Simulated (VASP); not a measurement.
# AlFe2 (Fd-3m) in VASP: notebook

The runs below take AlFe2 through single point, with PBEsol.

Program: VASP 6.6.1. These are calculated values, not measurements. Logs are shortened: lines on timing, memory, paths and dates and some standing lists are left out, and cuts for length are marked.

## 1. The cell of the first run

Symmetry: Fd-3m, No. 227, cubic system. Conventional cell: a = 6.703 Å, b = 6.703 Å, c = 6.703 Å, α = 90.00°, β = 90.00°, γ = 90.00°. Within 3.7 Å of Al (site symmetry -43m) lie 12 Fe at 2.78 Å and 4 Al at 2.90 Å. Within 3.1 Å of Fe (site symmetry -3m) lie 6 Fe at 2.37 Å and 6 Al at 2.78 Å.

## 2. Single point, PBEsol, collinear spin

Contents of INCAR:

```
PREC = Accurate ; ENCUT = 520
EDIFF = 1E-7 ; ISMEAR = 0
SIGMA = 0.1 ; LREAL = F
LASPH = T ; NELM = 150
ALGO = Normal ; ISIF = 2
LWAVE = F ; LCHARG = F
ISPIN = 2 ; MAGMOM = -0.09 -0.09 0.78 0.78 0.78 0.78
LORBIT = 11 ; NUPDOWN = 2.5
LMAXMIX = 4 ; GGA = PS
NBANDS = 32
```

Contents of KPOINTS:

```
Automatic mesh
0
Gamma
  10 10 10
```

Contents of POSCAR:

```
AlFe2
1.0
    0.0000000000      3.3513150000      3.3513150000
    3.3513150000      0.0000000000      3.3513150000
    3.3513150000      3.3513150000      0.0000000000
Al Fe
2 4
Direct
    0.2500000000      0.2500000000      0.2500000000
    0.0000000000      0.0000000000      0.0000000000
    0.6250000000      0.1250000000      0.6250000000
    0.6250000000      0.6250000000      0.1250000000
    0.1250000000      0.6250000000      0.6250000000
    0.6250000000      0.6250000000      0.6250000000
```

Potentials or basis: VASP PAW PBE potentials, release 64 (Al, Fe).

Started as:

```sh
$ cat potpaw_PBE.64/Al/POTCAR potpaw_PBE.64/Fe/POTCAR > POTCAR
$ mpirun -np 1 vasp_std > vasp.out
```

OUTCAR:

```text
PREC = Accurate
   ENCUT = 520
   EDIFF = 1E-7
   ISMEAR = 0
   LREAL = F
   LASPH = T
   NELM = 150
   ISIF = 2
   ISPIN = 2
   LORBIT = 11
   NUPDOWN = 2.5
   GGA = PS

 ion  position               nearest neighbor table
   1  0.250  0.250  0.250-   3 2.78   4 2.78   5 2.78   3 2.78   5 2.78   6 2.78   4 2.78   5 2.78
                             6 2.78   3 2.78   4 2.78   6 2.78   2 2.90   2 2.90   2 2.90   2 2.90
   2  0.000  0.000  0.000-   3 2.78   4 2.78   6 2.78   4 2.78   5 2.78   6 2.78   3 2.78   5 2.78
                             6 2.78   3 2.78   4 2.78   5 2.78   1 2.90   1 2.90   1 2.90   1 2.90
   3  0.625  0.125  0.625-   6 2.37   4 2.37   4 2.37   5 2.37   6 2.37   5 2.37   1 2.78   1 2.78
                             2 2.78   1 2.78   2 2.78   2 2.78
   4  0.625  0.625  0.125-   6 2.37   3 2.37   5 2.37   6 2.37   3 2.37   5 2.37   1 2.78   2 2.78
                             2 2.78   1 2.78   2 2.78   1 2.78
   5  0.125  0.625  0.625-   6 2.37   4 2.37   3 2.37   3 2.37   4 2.37   6 2.37   1 2.78   2 2.78
                             1 2.78   2 2.78   1 2.78   2 2.78
   6  0.625  0.625  0.625-   3 2.37   4 2.37   5 2.37   4 2.37   3 2.37   5 2.37   2 2.78   1 2.78
                             2 2.78   1 2.78   2 2.78   1 2.78

  LATTYP: Found a face centered cubic cell.
 ALAT       =     6.7026300000

  Lattice vectors:

 A1 = (   0.0000000000,   3.3513150000,   3.3513150000)
 A2 = (   3.3513150000,   0.0000000000,   3.3513150000)
 A3 = (   3.3513150000,   3.3513150000,   0.0000000000)

Analysis of symmetry for initial positions (statically):
=====================================================================
 Subroutine PRICEL returns:
 Original cell was already a primitive cell.

 Routine SETGRP: Setting up the symmetry group for a
 face centered cubic supercell.

 Subroutine GETGRP returns: Found 48 space group operations
 (whereof 24 operations were pure point group operations)
 out of a pool of 48 trial point group operations.

The static configuration has the point symmetry T_d .
 The point group associated with its full space group is O_h .

Analysis of symmetry for dynamics (positions and initial velocities):
=====================================================================
 Subroutine PRICEL returns:
 Original cell was already a primitive cell.

 Routine SETGRP: Setting up the symmetry group for a
 face centered cubic supercell.

 Subroutine GETGRP returns: Found 48 space group operations
 (whereof 24 operations were pure point group operations)
 out of a pool of 48 trial point group operations.

The dynamic configuration has the point symmetry T_d .
 The point group associated with its full space group is O_h .

Analysis of structural, dynamic, and magnetic symmetry:
=====================================================================
 Subroutine PRICEL returns:
 Original cell was already a primitive cell.

 Routine SETGRP: Setting up the symmetry group for a
 face centered cubic supercell.

 Subroutine GETGRP returns: Found 48 space group operations
 (whereof 24 operations were pure point group operations)
 out of a pool of 48 trial point group operations.

The overall configuration has the point symmetry T_d .
 The point group associated with its full space group is O_h .

 Subroutine INISYM returns: Found 48 space group operations
 (whereof 24 operations are pure point group operations),
 and found     1 'primitive' translations

----------------------------------------------------------------------------------------

                                     Primitive cell

  volume of cell :      75.2793

  direct lattice vectors                    reciprocal lattice vectors
     0.000000000  3.351315000  3.351315000    -0.149195167  0.149195167  0.149195167
     3.351315000  0.000000000  3.351315000     0.149195167 -0.149195167  0.149195167
     3.351315000  3.351315000  0.000000000     0.149195167  0.149195167 -0.149195167

  length of vectors
     4.739475125  4.739475125  4.739475125     0.258413609  0.258413609  0.258413609

  position of ions in fractional coordinates (direct lattice)
     0.250000000  0.250000000  0.250000000
     0.000000000  0.000000000  0.000000000
     0.625000000  0.125000000  0.625000000
     0.625000000  0.625000000  0.125000000
     0.125000000  0.625000000  0.625000000
     0.625000000  0.625000000  0.625000000

  ion indices of the primitive-cell ions
   primitive index   ion index
                 1           1
                 2           2
                 3           3
                 4           4
[... 60 lines left out ...]
   dimension x,y,z NGXF=    72 NGYF=   72 NGZF=   72
   ions per type =               2   4
   NGX,Y,Z   is equivalent  to a cutoff of  12.63, 12.63, 12.63 a.u.
   NGXF,Y,Z  is equivalent  to a cutoff of  25.26, 25.26, 25.26 a.u.
 SYSTEM =  unknown system
   PREC   = accura    normal or accurate (medium, high low for compatibility)
   ISTART =      0    job   : 0-new  1-cont  2-samecut
   ICHARG =      2    charge: 1-file 2-atom 10-const
   ISPIN  =      2    spin polarized calculation?
   LNONCOLLINEAR =      F non collinear calculations
   LSORBIT =      F    spin-orbit coupling
   LASPH  =      T    aspherical Exc in radial PAW
   ENCUT  =  520.0 eV  38.22 Ry    6.18 a.u.   8.81  8.81  8.81*2*pi/ulx,y,z
   NELM   =    150;   NELMIN=  2; NELMDL= -5     # of ELM steps
   EDIFF  = 0.1E-06   stopping-criterion for ELM
   LREAL  =      F    real-space projection
   EDIFFG = 0.1E-05   stopping-criterion for IOM
   NSW    =      0    number of steps for IOM
   IBRION =     -1    ionic relax: 0-MD 1-quasi-New 2-CG
   NFREE  =      0    steps in history (QN), initial steepest desc. (CG)
   ISIF   =      2    stress and relaxation
   ISYM   =      2    0-nonsym 1-usesym 2-fastsym
   POTIM  = 0.5000    time-step for ionic-motion
   TEBEG  =    0.0;   TEEND  =   0.0 temperature during run
   PSTRESS=    0.0 pullay stress
   NELECT =      38.0000    total number of electrons
   NUPDOWN=       2.5000    fix difference up-down
   EMIN   =  10.00;   EMAX   =-10.00  energy-range for DOS
   EFERMI =   0.00;   METHOD = LEGACY
   ISMEAR =     0;   SIGMA  =   0.10  broadening in eV -4-tet -1-fermi 0-gaus
   EFERMI_NEDOS =   21; number of points for ismear=-14 and -15
   IALGO  =     38    algorithm
   IMIX   =      4    mixing-type and parameters
     AMIX     =   0.40;   BMIX     =  1.00
     AMIX_MAG =   1.60;   BMIX_MAG =  1.00
  volume/ion in A,a.u.               =      12.55        84.67
  Fermi-wavevector in a.u.,A,eV,Ry     =   1.303499  2.463256 23.117799  1.699110
  Thomas-Fermi vector in A             =   2.434497
   LORBIT       =     11    0 simple, 1 ext, 2 COOP (PROOUT), +10 PAW based schemes
   GGA     = PS    functional components
   LHFCALC =     F    Hartree Fock is set to
   AEXX    =    0.0000 exact exchange contribution
   IVDW    =     0    specifies the selected vdW correction
   LEPSILON=     F    determine dielectric tensor
   LRPA    =     F    only Hartree local field effects (RPA)
 spin polarized calculation
 Gauss-broadening in eV      SIGMA  =   0.10
  energy-cutoff  :      520.00
  volume of cell :       75.28
 maximum number of plane-waves:      2085
   NGX = 17   NGY = 17   NGZ = 17

 number of electron      37.9999969 magnetization       2.5000018

 Free energy of the ion-electron system (eV)
  ---------------------------------------------------
  ext. energy  EPLUGINS =         0.00000000
  ---------------------------------------------------
  free energy    TOTEN  =       -44.06971511 eV

  energy without entropy =      -44.02367196  energy(sigma->0) =      -44.04669354

 E-fermi :   7.1309     XC(G=0): -12.2112

 val. band max:        7.1292265354   @ k =  -0.1000   0.1000   0.0000
 cond. band min:       6.7942276622   @ k =   0.5000   0.2000   0.0000
 fundamental gap:     -0.3349988732
 Fermi energy:         6.7940027535

 spin component 1

 k-point     1 :       0.0000    0.0000    0.0000
  band No.  band energies     occupation
      1      -2.8792      1.00000
      2       1.5897      1.00000
      3       2.7898      1.00000
      4       2.7898      1.00000
      5       2.7898      1.00000
      6       3.2985      1.00000
[... 805 lines left out ...]
     30      13.9174      0.00000
     31      14.8381      0.00000

 [... further k-points ...]

 spin component 2

 k-point     1 :       0.0000    0.0000    0.0000
  band No.  band energies     occupation
      1      -2.9471      1.00000
      2       1.9714      1.00000
      3       3.2386      1.00000
      4       3.2386      1.00000
      5       3.2387      1.00000
      6       3.6315      1.00000
[... 805 lines left out ...]
     30      13.9842      0.00000
     31      14.9432      0.00000

 [... further k-points ...]

 [bands above 31 left out]

------------------------ aborting loop because EDIFF is reached ----------------------------------------

  FORCE on cell =-STRESS in cart. coord.  units (eV):
  Direction    XX          YY          ZZ          XY          YZ          ZX
  --------------------------------------------------------------------------------------
  -------------------------------------------------------------------------------------
  Total       -7.3175345     -7.3175345     -7.3175345      0.0000000      0.0000000     -0.0000000
  in kB     -155.7398013   -155.7398013   -155.7398013      0.0000000      0.0000000     -0.0000000
  external PRESSURE =    -155.7398013 kB  Pullay stress =       0.0000000 kB

 VOLUME and BASIS-vectors are now :
 -----------------------------------------------------------------------------
  energy-cutoff  :      520.00
  volume of cell :       75.28
      direct lattice vectors                 reciprocal lattice vectors
     0.000000000  3.351315000  3.351315000    -0.149195167  0.149195167  0.149195167
     3.351315000  0.000000000  3.351315000     0.149195167 -0.149195167  0.149195167
     3.351315000  3.351315000  0.000000000     0.149195167  0.149195167 -0.149195167

 POSITION                                       TOTAL-FORCE (eV/Angst)
 -----------------------------------------------------------------------------------
      1.67566      1.67566      1.67566         0.000000     -0.000000      0.000000
      0.00000      0.00000      0.00000        -0.000000      0.000000     -0.000000
      2.51349      4.18914      2.51349         0.000000      0.000000      0.000000
      2.51349      2.51349      4.18914         0.000000      0.000000      0.000000
      4.18914      2.51349      2.51349         0.000000      0.000000      0.000000
      4.18914      4.18914      4.18914         0.000000      0.000000      0.000000
 -----------------------------------------------------------------------------------
    total drift:                                0.000000      0.000000      0.000000

  FREE ENERGIE OF THE ION-ELECTRON SYSTEM (eV)
  ---------------------------------------------------
  free  energy   TOTEN  =       -44.0697151138 eV

  energy  without entropy=      -44.0236719575  energy(sigma->0) =      -44.04669354

 total charge

# of ion       s       p       d       tot
------------------------------------------
    1        0.355   0.349   0.000   0.704
    2        0.355   0.349   0.000   0.704
    3        0.506   0.553   6.361   7.421
    4        0.506   0.553   6.361   7.421
    5        0.506   0.553   6.361   7.421
    6        0.506   0.553   6.361   7.421
--------------------------------------------------
tot          2.735   2.912  25.444  31.091

 magnetization (x)

# of ion       s       p       d       tot
------------------------------------------
    1       -0.013  -0.024   0.000  -0.036
    2       -0.013  -0.024   0.000  -0.036
    3       -0.005  -0.029   0.724   0.690
    4       -0.005  -0.029   0.724   0.690
    5       -0.005  -0.029   0.724   0.690
    6       -0.005  -0.029   0.724   0.690
--------------------------------------------------
tot         -0.046  -0.162   2.894   2.686
```

It took 1.9 min on 1 thread of Intel Xeon 6975P-C (Granite Rapids), shared host; peak memory 0.34 GiB.

Results:

| Quantity | Value |
| --- | --- |
| Free energy | -44.0697 eV |
| Pressure | -15.6 GPa |
| Net moment | 2.50 μB per cell |
| Site moments | Al -0.04; Fe +0.69 μB |
| Valence electrons inside the program's atomic spheres | Al 0.70; Fe 7.42 |

Caveat: the cell stands under tension; the PAW data sets were made with another functional, which shifts forces and pressure a little; the total moment is fixed, so each spin has its own Fermi level and the state may be an excited one.

## 3. Single point, PBEsol, collinear spin

Contents of INCAR:

```
SYSTEM = AlFe2
ALGO = Fast
EDIFF = 1E-6
ENCUT = 520
GGA = PS
ISIF = 2
ISMEAR = 0
ISPIN = 2
LASPH = .True.
LCHARG = .False.
LMAXMIX = 4
LORBIT = 11
LREAL = .False.
LWAVE = .False.
MAGMOM = -0.13 -0.13 1.5 1.5 1.5 1.5
NBANDS = 32
NELM = 150
NUPDOWN = 5.0
PREC = Accurate
SIGMA = 0.1
```

Contents of KPOINTS:

```
k-points
0
Gamma
  10 10 10
  0 0 0
```

POSCAR is that of step 2.

Potentials or basis: VASP PAW PBE potentials, release 64 (Al, Fe).

Started as:

```sh
$ cat potpaw_PBE.64/Al/POTCAR potpaw_PBE.64/Fe/POTCAR > POTCAR
$ mpirun -np 1 vasp_std > vasp.out
```

Run time: 2 min. Hardware: 1 thread of Intel Xeon 6975P-C (Granite Rapids), shared host; peak memory 0.33 GiB.

Results (log left out):

* Free energy: -44.4566 eV
* Pressure: -11.8 GPa
* Net moment: 5.00 μB per cell
* Site moments: Al -0.06; Fe +1.34 μB
* Valence electrons inside the program's atomic spheres: Al 0.71; Fe 7.42

Caveat: the cell stands under tension; the PAW data sets were made with another functional, which shifts forces and pressure a little; the total moment is fixed, so each spin has its own Fermi level and the state may be an excited one.
